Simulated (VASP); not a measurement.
# SiC (F-43m) in VASP: vibrations by perturbation theory with LDA

Aim: the vibrations by perturbation theory of SiC with LDA.

Everything below comes from runs of VASP 6.6.1. Logs are shortened: lines on timing, memory, paths and dates and some standing lists are left out, and cuts for length are marked.

## 1. The cell of the first run

The structure is cubic, space group F-43m (No. 216). Conventional cell: a = 4.329 Å, b = 4.329 Å, c = 4.329 Å, α = 90.00°, β = 90.00°, γ = 90.00°. Si (site symmetry -43m) has 4 C at 1.87 Å within 2.5 Å. Within 2.5 Å of C (site symmetry -43m) lie 4 Si at 1.87 Å.

## 2. Vibrations by perturbation theory, LDA

INCAR

```
PREC = Accurate
ENCUT = 600
EDIFF = 1E-8
ISMEAR = 0
SIGMA = 0.01
LREAL = F
LASPH = T
NELM = 120
ALGO = Normal
ISIF = 2
LWAVE = F
LCHARG = F
GGA = CA
NBANDS = 11
IBRION = 8
NSW = 1
LEPSILON = T
GGA_COMPAT = F
```

KPOINTS

```
Automatic mesh
0
Gamma
  8 8 8
```

POSCAR

```
SiC
1.0
    0.0000000000      2.1645574383      2.1645574383
    2.1645574383      0.0000000000      2.1645574383
    2.1645574383      2.1645574383      0.0000000000
Si C
1 1
Direct
    0.7500000000      0.7500000000      0.7500000000
    0.0000000000      0.0000000000      0.0000000000
```

Potentials or basis: VASP PAW LDA potentials, release 64 (Si, C).

Launch:

```console
cat potpaw_LDA.64/Si/POTCAR potpaw_LDA.64/C/POTCAR > POTCAR
mpirun -np 1 vasp_std > vasp.out
```

OUTCAR:

```text
PREC = Accurate
   ENCUT = 600
   EDIFF = 1E-8
   ISMEAR = 0
   LREAL = F
   LASPH = T
   NELM = 120
   ISIF = 2
   GGA = CA
   IBRION = 8
   NSW = 1
   LEPSILON = T

 ion  position               nearest neighbor table
   1  0.750  0.750  0.750-   2 1.87   2 1.87   2 1.87   2 1.87
   2  0.000  0.000  0.000-   1 1.87   1 1.87   1 1.87   1 1.87

  LATTYP: Found a face centered cubic cell.
 ALAT       =     4.3291148766

  Lattice vectors:

 A1 = (   0.0000000000,   2.1645574383,   2.1645574383)
 A2 = (   2.1645574383,   0.0000000000,   2.1645574383)
 A3 = (   2.1645574383,   2.1645574383,   0.0000000000)

Analysis of symmetry for initial positions (statically):
=====================================================================
 Subroutine PRICEL returns:
 Original cell was already a primitive cell.

 Routine SETGRP: Setting up the symmetry group for a
 face centered cubic supercell.

 Subroutine GETGRP returns: Found 24 space group operations
 (whereof 24 operations were pure point group operations)
 out of a pool of 48 trial point group operations.

The static configuration has the point symmetry T_d .

Analysis of symmetry for dynamics (positions and initial velocities):
=====================================================================
 Subroutine PRICEL returns:
 Original cell was already a primitive cell.

 Routine SETGRP: Setting up the symmetry group for a
 face centered cubic supercell.

 Subroutine GETGRP returns: Found 24 space group operations
 (whereof 24 operations were pure point group operations)
 out of a pool of 48 trial point group operations.

The dynamic configuration has the point symmetry T_d .

 Subroutine INISYM returns: Found 24 space group operations
 (whereof 24 operations are pure point group operations),
 and found     1 'primitive' translations

----------------------------------------------------------------------------------------

                                     Primitive cell

  volume of cell :      20.2832

  direct lattice vectors                    reciprocal lattice vectors
     0.000000000  2.164557438  2.164557438    -0.230994101  0.230994101  0.230994101
     2.164557438  0.000000000  2.164557438     0.230994101 -0.230994101  0.230994101
     2.164557438  2.164557438  0.000000000     0.230994101  0.230994101 -0.230994101

  length of vectors
     3.061146486  3.061146486  3.061146486     0.400093520  0.400093520  0.400093520

  position of ions in fractional coordinates (direct lattice)
     0.750000000  0.750000000  0.750000000
     0.000000000  0.000000000  0.000000000

  ion indices of the primitive-cell ions
   primitive index   ion index
                 1           1
                 2           2

----------------------------------------------------------------------------------------

 KPOINTS: Automatic mesh

Automatic generation of k-mesh.
 Grid dimensions read from file:
 generate k-points for:    8    8    8

 Generating k-lattice:

  Cartesian coordinates                     Fractional coordinates (reciprocal lattice)
    -0.028874263  0.028874263  0.028874263     0.125000000  0.000000000  0.000000000
     0.028874263 -0.028874263  0.028874263     0.000000000  0.125000000  0.000000000
     0.028874263  0.028874263 -0.028874263     0.000000000  0.000000000  0.125000000

  Length of vectors
     0.050011690  0.050011690  0.050011690

  Shift w.r.t. Gamma in fractional coordinates (k-lattice)
     0.000000000  0.000000000  0.000000000

 Subroutine IBZKPT returns following result:
 ===========================================

 Found     29 irreducible k-points:

 Following reciprocal coordinates:
            Coordinates               Weight
  0.000000  0.000000  0.000000      1.000000
  0.125000  0.000000  0.000000      8.000000
  0.250000  0.000000  0.000000      8.000000
[... 437 lines left out ...]
  energy-cutoff  :      600.00
  volume of cell :       20.28
      direct lattice vectors                 reciprocal lattice vectors
     0.000000000  2.164557438  2.164557438    -0.230994101  0.230994101  0.230994101
     2.164557438  0.000000000  2.164557438     0.230994101 -0.230994101  0.230994101
     2.164557438  2.164557438  0.000000000     0.230994101  0.230994101 -0.230994101

 POSITION                                       TOTAL-FORCE (eV/Angst)
 -----------------------------------------------------------------------------------
      3.24684      3.24684      3.24684         0.000000      0.000000      0.000000
      0.00000      0.00000      0.00000        -0.000000     -0.000000     -0.000000
 -----------------------------------------------------------------------------------
    total drift:                                0.000000      0.000000      0.000000

  FREE ENERGIE OF THE ION-ELECTRON SYSTEM (eV)
  ---------------------------------------------------
  free  energy   TOTEN  =       -16.6435307762 eV

  energy  without entropy=      -16.6435307762  energy(sigma->0) =      -16.64353078

 HEAD OF MICROSCOPIC STATIC DIELECTRIC TENSOR (INDEPENDENT PARTICLE, excluding Hartree and local field effects)
 ------------------------------------------------------
           7.411920    -0.000000    -0.000000
           0.000000     7.411920    -0.000000
           0.000000     0.000000     7.411920
 ------------------------------------------------------

 Free energy of the ion-electron system (eV)
  ---------------------------------------------------
  ---------------------------------------------------
  free energy    TOTEN  =        -0.36040525 eV

  energy without entropy =       -0.36040525

------------------------ aborting loop because EDIFF is reached ----------------------------------------

--------------------------------------- Ionic step        2  -------------------------------------------

------------------------ aborting loop because EDIFF is reached ----------------------------------------

--------------------------------------- Ionic step        3  -------------------------------------------

------------------------ aborting loop because EDIFF is reached ----------------------------------------

 PIEZOELECTRIC TENSOR FIELD DIRECTION 3  (e Angst)
 -----------------------------------------------------------------------------
    -0.00051 -1.25360  0.00000           ( -0.00000 -0.05643  0.00000)
    -1.25360 -0.00051  0.00000           ( -0.05643 -0.00000  0.00000)
     0.00000  0.00000  0.00056           (  0.00000  0.00000 -0.00000)

 PIEZOELECTRIC TENSOR FIELD DIRECTION 3  (C/m^2)
 -----------------------------------------------------------------------------
    -0.00040 -0.99022  0.00000
    -0.99022 -0.00040  0.00000
     0.00000  0.00000  0.00044

--------------------------------------- Ionic step        4  -------------------------------------------

------------------------ aborting loop because EDIFF is reached ----------------------------------------

[... ionic steps 5 to 6 ...]

--------------------------------------- Ionic step        7  -------------------------------------------

 Free energy of the ion-electron system (eV)
  ---------------------------------------------------
  ---------------------------------------------------
  free energy    TOTEN  =        -0.12465346 eV

  energy without entropy =       -0.12465346

------------------------ aborting loop because EDIFF is reached ----------------------------------------

 INTERNAL STRAIN TENSOR  FOR ION    2  DIRECTION 1   (eV/Angst):
 -----------------------------------------------------------------------------
    -0.01110  0.00000  0.00000
     0.00000  0.00486 -8.67016
     0.00000 -8.67016  0.00486

 MACROSCOPIC STATIC DIELECTRIC TENSOR (including local field effects in DFT)
 ------------------------------------------------------
           7.086172    -0.000000    -0.000000
           0.000000     7.086172    -0.000000
           0.000000     0.000000     7.086172
 ------------------------------------------------------

 PIEZOELECTRIC TENSOR (including local field effects)  for field in x, y, z        (e  Angst)
          XX          YY          ZZ          XY          YZ          ZX
  --------------------------------------------------------------------------------
  x     0.00000    -0.00000     0.00000     0.00000    -1.25005     0.00000
  y     0.00000     0.00000    -0.00000     0.00000     0.00000    -1.25005
  z    -0.00000     0.00000     0.00000    -1.25005     0.00000     0.00000

 PIEZOELECTRIC TENSOR (including local field effects)  for field in x, y, z        (C/m^2)
          XX          YY          ZZ          XY          YZ          ZX
  --------------------------------------------------------------------------------
  x     0.00000    -0.00000     0.00000     0.00000    -0.98742     0.00000
  y     0.00000     0.00000    -0.00000     0.00000     0.00000    -0.98742
  z    -0.00000     0.00000     0.00000    -0.98742     0.00000     0.00000

 BORN EFFECTIVE CHARGES (including local field effects) (in |e|, cummulative output)
 ---------------------------------------------------------------------------------
 ion    1
    1     2.72179     0.00000     0.00000
    2     0.00000     2.72179    -0.00000
    3     0.00000     0.00000     2.72179
 ion    2
    1    -2.72179    -0.00000    -0.00000
    2     0.00000    -2.72179     0.00000
    3    -0.00000     0.00000    -2.72179

 INTERNAL STRAIN TENSOR FOR ION    2 for displacements in x,y,z  (eV/Angst):
          X           Y           Z          XY          YZ          ZX
  --------------------------------------------------------------------------------
  x    -0.00000    -0.00000     0.00000     0.00000    -8.67016     0.00000
  y    -0.00000    -0.00000     0.00000     0.00000     0.00000    -8.67016
  z    -0.00000     0.00000    -0.00000    -8.67016     0.00000     0.00000

 SECOND DERIVATIVES (NOT SYMMETRIZED)
 ------------------------------------
               1X          1Y          1Z          2X          2Y          2Z
  1X   -19.689213    0.000000    0.000000   19.689213    0.000000    0.000000
  1Y     0.000000  -19.689213    0.000000    0.000000   19.689213    0.000000
  1Z     0.000000    0.000000  -19.689213    0.000000    0.000000   19.689213
  2X    19.689657    0.000000    0.000000  -19.689657    0.000000    0.000000
  2Y     0.000000   19.689657    0.000000    0.000000  -19.689657    0.000000
  2Z     0.000000    0.000000   19.689657    0.000000    0.000000  -19.689657

 Eigenvectors and eigenvalues of the dynamical matrix
 ----------------------------------------------------

   1 f  =   23.916194 THz   150.269876 2PiTHz  797.758349 cm-1    98.909385 meV
             X         Y         Z           dx          dy          dz
      3.246836  3.246836  3.246836    -0.547313   -0.000000   -0.000000
      0.000000  0.000000  0.000000     0.836928    0.000000   -0.000000
[... 21 lines left out ...]
   6 f/i=    0.000123 THz     0.000775 2PiTHz    0.004115 cm-1     0.000510 meV
             X         Y         Z           dx          dy          dz
      3.246836  3.246836  3.246836    -0.055949   -0.625795   -0.552900
      0.000000  0.000000  0.000000    -0.036588   -0.409241   -0.361572

--------------------------------------------------------------------------------------------------------

 MACROSCOPIC STATIC DIELECTRIC TENSOR IONIC CONTRIBUTION
 ------------------------------------------------------
           3.356649     0.000000     0.000000
           0.000000     3.356649    -0.000000
           0.000000    -0.000000     3.356649
 ------------------------------------------------------

 ELASTIC MODULI CONTR FROM IONIC RELAXATION (kBar)
 Direction    XX          YY          ZZ          XY          YZ          ZX
 --------------------------------------------------------------------------------
 XX          -0.0000      0.0000     -0.0000      0.0000     -0.0000      0.0000
 YY           0.0000     -0.0000      0.0000     -0.0000      0.0000     -0.0000
 ZZ          -0.0000      0.0000     -0.0000     -0.0000     -0.0000     -0.0000
 XY           0.0000     -0.0000     -0.0000   -275.1555      0.0000      0.0000
 YZ          -0.0000      0.0000     -0.0000      0.0000   -275.1555      0.0000
 ZX           0.0000     -0.0000     -0.0000      0.0000      0.0000   -275.1555
 --------------------------------------------------------------------------------

 PIEZOELECTRIC TENSOR IONIC CONTR  for field in x, y, z        (C/m^2)
          XX          YY          ZZ          XY          YZ          ZX
  --------------------------------------------------------------------------------
  x     0.00000    -0.00000     0.00000     0.00000     0.90430     0.00000
  y    -0.00000     0.00000     0.00000    -0.00000     0.00000     0.90430
  z    -0.00000     0.00000     0.00000     0.90430     0.00000    -0.00000
```

Run time: 93 s. Hardware: 1 thread of Intel Xeon 8481C, shared host; peak memory 0.18 GiB.

Results:

| Quantity | Value |
| --- | --- |
| Electronic dielectric tensor (diagonal) | 7.09 |
| Born charges (mean of the diagonal) | Si +2.72; C -2.72 e |
| Highest phonon frequency at Γ, LO-TO splitting left out | 798 cm⁻¹ |

Phonon frequencies in cm⁻¹ (negative: imaginary):
```csv
q point,frequencies
"(0.000, 0.000, 0.000)",0 0 0 798 798 798
```

Electronic dielectric tensor:
```
7.09 0.00 0.00
0.00 7.09 0.00
0.00 0.00 7.09
```

Born effective charge tensors (e):
atom 1, Si
```
2.72 0.00 0.00
0.00 2.72 0.00
0.00 0.00 2.72
```
atom 2, C
```
-2.72  0.00  0.00
 0.00 -2.72  0.00
 0.00  0.00 -2.72
```
